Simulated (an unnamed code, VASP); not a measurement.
## HfO2: VASP beside the unnamed code

INCAR

```
SYSTEM = HfO2
PREC = Accurate ; ENCUT = 520
EDIFF = 1E-6 ; ISMEAR = 0
SIGMA = 0.01 ; LREAL = .False.
LASPH = .True. ; NELM = 80
ALGO = Normal ; ISIF = 2
LWAVE = .False. ; LCHARG = .False.
GGA = PS ; IBRION = 2
NSW = 100 ; EDIFFG = -0.004
```

Contents of KPOINTS:

```
Automatic mesh
0
Gamma
  4 4 4
  0 0 0
```

Contents of POSCAR:

```
HfO2
1.0
    5.0692522205      0.0615707906      0.0615707906
    0.0615707906      5.0692522205      0.0615707906
    0.0615707906      0.0615707906      5.0692522205
Hf O
4 8
Direct
   -0.0042228000     -0.0042228000     -0.0042228000
    0.9957830000      0.4957790000      0.4957840000
    0.4957840000      0.9957830000      0.4957790000
    0.4957790000      0.4957840000      0.9957830000
    0.2727500000      0.2727500000      0.2727500000
    0.2254310000      0.2254320000      0.7661380000
    0.2254320000      0.7661380000      0.2254310000
    0.2727400000      0.7188280000      0.7188270000
    0.7661380000      0.2254310000      0.2254320000
    0.7188270000      0.2727400000      0.7188280000
    0.7188280000      0.7188270000      0.2727400000
    0.7661340000      0.7661340000      0.7661340000
```

Input for the unnamed code:

```yaml
crystal:
  lattice:
    - [5.0692522205, 0.0615707906, 0.0615707906]
    - [0.0615707906, 5.0692522205, 0.0615707906]
    - [0.0615707906, 0.0615707906, 5.0692522205]
  atoms:
    - { symbol: Hf, position: [-0.0042228, -0.0042228, -0.0042228] }
    - { symbol: Hf, position: [0.995783, 0.495779, 0.495784] }
    - { symbol: Hf, position: [0.495784, 0.995783, 0.495779] }
    - { symbol: Hf, position: [0.495779, 0.495784, 0.995783] }
    - { symbol: O, position: [0.27275, 0.27275, 0.27275] }
    - { symbol: O, position: [0.225431, 0.225432, 0.766138] }
    - { symbol: O, position: [0.225432, 0.766138, 0.225431] }
    - { symbol: O, position: [0.27274, 0.718828, 0.718827] }
    - { symbol: O, position: [0.766138, 0.225431, 0.225432] }
    - { symbol: O, position: [0.718827, 0.27274, 0.718828] }
    - { symbol: O, position: [0.718828, 0.718827, 0.27274] }
    - { symbol: O, position: [0.766134, 0.766134, 0.766134] }
scf:
  occupations: { method: fixed }
output:
  forces: true
  stress: true
  eigenvalues: true
  polarization: {}
  write_density: true
  write_potential: true
  elf: true
  volumetric_format: npy
hamiltonian:
  xc: pbesol
basis:
  ecutwfc: 560
kpoints:
  mp_grid: { grid: [4, 4, 4] }
relax:
  f_tol: 0.004
  max_steps: 80
```

Alike in both runs: task relaxation of the atoms; functional PBEsol; k mesh 4 × 4 × 4; no spin polarisation.

|  | VASP | unnamed code |
| --- | --- | --- |
| version | VASP 6.6.1 | unnamed code |
| potentials or method | VASP PAW PBE potentials, release 64 (Hf_pv, O) | scalar-relativistic, plane waves, PAW |
| plane-wave cutoff (eV) | 520 | 560 |
| occupations | gaussian, width 0.01 eV | fixed |
| valence electrons in the cell | 88 | 152 |

|  | VASP | unnamed code | unnamed code less VASP |
| --- | --- | --- | --- |
| gap on the k mesh at the Fermi level, each at its own relaxed structure (eV) | 4.29 | 4.30 | +0.013 |

VASP's potentials were made for PBE, not for PBEsol. VASP's potentials hold 88 valence electrons a cell and the unnamed code's 152, so a difference there can come from the potentials and not from the codes. The unnamed code's warnings: stress scf threshold loose, structure snapped to symmetry.

Spin-orbit coupling is off throughout.

Run times:

- unnamed code: 116 s of wall time on 4 threads of an Arm Neoverse N1, started by `dft run input.yaml --threads 4 --pin off --max-ram 8192MiB --backend cpu --events-out ev --progress --plain --runs-dir out`.

Each run was timed once on a host shared with other jobs, which can slow it. The unnamed code's time covers its whole relaxation, of 6 steps. The unnamed code was a development build. These times show the scale of the cost.
